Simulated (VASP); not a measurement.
Here is a VASP 6.6.1 calculation.

INCAR

```
SYSTEM = B2O
ALGO = Normal
EDIFF = 1E-6
EDIFFG = -0.01
ENCUT = 600
GGA = PE
IBRION = 2
ISIF = 4
ISMEAR = 0
LASPH = .TRUE.
LCHARG = .FALSE.
LREAL = .FALSE.
LWAVE = .FALSE.
NELM = 60
NSW = 50
PREC = Accurate
SIGMA = 0.1
```

Contents of KPOINTS:

```
k-points
0
G
  18 18 4
  0 0 0
```

The input POSCAR:

```
B2O
1.0
    2.5900379401      0.0000000000      0.0000000000
   -1.2950189700      2.2430386529      0.0000000000
    0.0000000000      0.0000000000     11.9112041412
B O
4 2
Direct
    0.0000000000      0.0000000000      0.4259771568
    0.0000000000      0.0000000000      0.5740228432
    0.6666666667      0.3333333333      0.0223397512
    0.3333333333      0.6666666667      0.9776602488
    0.6666666667      0.3333333333      0.3789556401
    0.3333333333      0.6666666667      0.6210443599
```

Potentials or basis: VASP PAW PBE potentials, release 64 (B, O).

Run with:

```sh
$ cat potpaw_PBE.64/B/POTCAR potpaw_PBE.64/O/POTCAR > POTCAR
$ mpirun -np 1 vasp_std > vasp.out
```

(1) Predict the band gap on the k mesh.

## Answers

(1) zero (bands 12 and 13 overlap by 3.91 eV).

The PBE cell relaxation behind this (6 atoms in its input) took 13 min of wall time on one MPI rank of AMD EPYC 9R45 (Zen 5). The host was shared with other jobs.
